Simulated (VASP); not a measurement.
WC: single point with PBE

WC, a slab with vacuum:

```
C W
1.0
     2.84708    0.00000    0.00000
     0.00000    2.92177    0.00000
     0.00000    0.00000   25.96476
C W
5 5
Direct
  0.50000 0.00000 0.28885
  0.50000 0.50000 0.38631
  0.50000 0.00000 0.48376
  0.50000 0.50000 0.58121
  0.50000 0.00000 0.67866
  0.00000 0.50000 0.32134
  0.00000 0.00000 0.41879
  0.00000 0.50000 0.51624
  0.00000 0.00000 0.61369
  0.00000 0.50000 0.71115
```

```json
{"Program": "VASP 6.6.1", "Task": "single point", "Functional": "PBE", "Potentials or basis": "VASP PAW PBE potentials, release 64 (C, W_sv)", "Cutoff": "520 eV", "k mesh": "12 × 12 × 1", "Occupations": "gaussian, width 0.1 eV", "Spin": "no spin polarisation", "Dipole correction": "yes", "Further INCAR settings": "ALGO = Normal; EDIFF = 1e-07; NBANDS = 56"}
```

```yaml
Largest_force: 2.515 eV/Å
Band_gap_on_the_k_mesh: zero (bands 45 and 46 overlap by 2.13 eV)
```

Forces in eV/Å, atoms in the order of the input:
```
C    0.000  0.000  2.515
C    0.000  0.000 -0.104
C    0.000  0.000  0.069
C    0.000  0.000  0.022
C    0.000  0.000  0.463
W    0.000  0.000 -2.515
W    0.000  0.000  0.006
W    0.000  0.000 -0.015
W    0.000  0.000  0.340
W    0.000  0.000 -0.779
```

Levels at points of the mesh, in eV from the Fermi level:
```
           k point  band 43  band 44  band 45  band 46  band 47  band 48
(0.00, 0.00, 0.00)    -0.83    -0.82    -0.23     0.57     2.36     2.56
(0.50, 0.00, 0.00)    -0.80    -0.65    -0.29     0.44     0.55     0.75
(0.00, 0.50, 0.00)    -0.44    -0.16     0.39     0.47     1.41     1.46
(0.50, 0.50, 0.00)    -0.37     0.03     1.55     1.62     2.94     3.48
```

Run time: 29 min on 1 thread of Intel(R) Xeon(R) Platinum 8259CL CPU @ 2.50GHz (Skylake/Cascade Lake), on a shared host, peak memory 0.61 GiB.

Caveat: spin-orbit coupling is left out, which moves the levels of the heavy elements.
